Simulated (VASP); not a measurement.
NiO, 2 atoms in the cell. Symmetry: P-6m2, No. 187, hexagonal system. Conventional cell: a = 2.901 Å, b = 2.901 Å, c = 2.720 Å, α = 90.00°, β = 90.00°, γ = 120.00°. Within 3.0 Å of Ni (site symmetry -6m2) lie 6 O at 2.16 Å and 8 Ni at 2.72 to 2.90 Å. Within 3.0 Å of O (site symmetry -6m2) lie 6 Ni at 2.16 Å and 8 O at 2.72 to 2.90 Å. 

* Program: VASP 6.6.1
* Task: single point
* Functional: HF
* Potentials or basis: VASP PAW PBE potentials, release 64 (Ni, O)
* Cutoff: 520 eV
* k mesh: 6 × 6 × 5
* Occupations: fermi-dirac, width 0.05 eV
* Spin: collinear spin, ferromagnetic start
* Starting moments: [1.0, 0.0] μB
* Dipole correction: no
* Grid for exact exchange (PRECFOCK): Normal
* Further INCAR settings: ALGO = Normal; EDIFF = 1e-06; NBANDS = 19
* Share of exact exchange: 1

Potentials or basis: VASP PAW PBE potentials, release 64 (Ni, O).

Command:

```sh
$ cat potpaw_PBE.64/Ni/POTCAR potpaw_PBE.64/O/POTCAR > POTCAR
$ cp INCAR.step1 INCAR
$ mpirun -np 1 vasp_std > vasp.out
$ cp INCAR.step2 INCAR
$ mpirun -np 1 vasp_std > vasp.out
```

Hardware: 1 thread of Intel(R) Xeon(R) Platinum 8259CL CPU @ 2.50GHz (Skylake/Cascade Lake), with other jobs on the host.

Task: Estimate the wall time of this run.

Result: Wall time 99 min on 1 thread of Intel(R) Xeon(R) Platinum 8259CL CPU @ 2.50GHz (Skylake/Cascade Lake) (shared host), peak memory 0.16 GiB. Counts: k points 21.
